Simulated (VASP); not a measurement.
Crystal: Al3Si2F.

```
CELL_PARAMETERS angstrom
3.41500 0.00000 0.00000
-1.70750 2.95748 0.00000
0.00000 0.00000 8.37000
ATOMIC_POSITIONS crystal
Al 0.33333 0.66667 0.16670
Al 0.66667 0.33333 0.83330
Al 0.00000 0.00000 0.50000
Si 0.66667 0.33333 0.33330
Si 0.33333 0.66667 0.66670
F 0.00000 0.00000 0.00000
```

| Property | Result |
| --- | --- |
| Program | VASP 6.6.1 |
| Task | relaxation of cell and atoms |
| Functional | PBE |
| Potentials or basis | VASP PAW PBE potentials, release 64 (Al, Si, F) |
| Cutoff | 600 eV |
| k mesh | 4 × 4 × 2 |
| Occupations | gaussian, width 0.15 eV |
| Spin | no spin polarisation |

At the start: pressure 21.3 GPa; volume 14.09 Å³/atom.

Question: Where does the relaxation end?

Answer: Over 9 steps the energy falls by 180.8 meV/atom and the volume is 16.77 Å³/atom (+19.0 %); space group P-3m1 (No. 164, to 0.1 Å) before and after.

Step by step:
```tsv
step	energy change (eV)	largest force (eV/Å)	pressure (GPa)	volume (Å³)
1	0.0000	1.3109	21.28	84.54
2	-0.9266	0.0434	-4.84	109.56
3	-1.0493	0.2482	-0.16	101.92
4	-1.0490	0.2332	-0.44	102.29
5	-1.0568	0.1896	-0.40	102.06
6	-1.0741	0.0934	-0.22	101.39
7	-1.0796	0.1850	0.27	100.03
8	-1.0823	0.0910	0.07	100.55
9	-1.0847	0.0327	-0.02	100.60
```

Final structure:
```
Al Si F
1.0
     3.67590    0.00000    0.00000
    -1.83795    3.18342    0.00000
     0.00000    0.00000    8.59706
Al Si F
3 2 1
Direct
  0.33333 0.66667 0.15099
  0.66667 0.33333 0.84901
  0.00000 0.00000 0.50000
  0.66667 0.33333 0.32692
  0.33333 0.66667 0.67308
  0.00000 0.00000 0.00000
```

Caveat: the k points lie up to 0.49 Å⁻¹ apart in the final cell, too coarse for converged energies and pressures of a metal; the volume moved by over 15 % at a fixed basis, so the end points are rough; the relaxation stopped at a loose force limit of 0.08 eV/Å, so its end isn't a converged minimum.

The PBE cell relaxation behind this (6 atoms in its input) took 3 min on one MPI rank of Intel Xeon 8481C. Command: `mpirun -np 1 vasp_std > vasp.out`. The host was shared with other jobs.
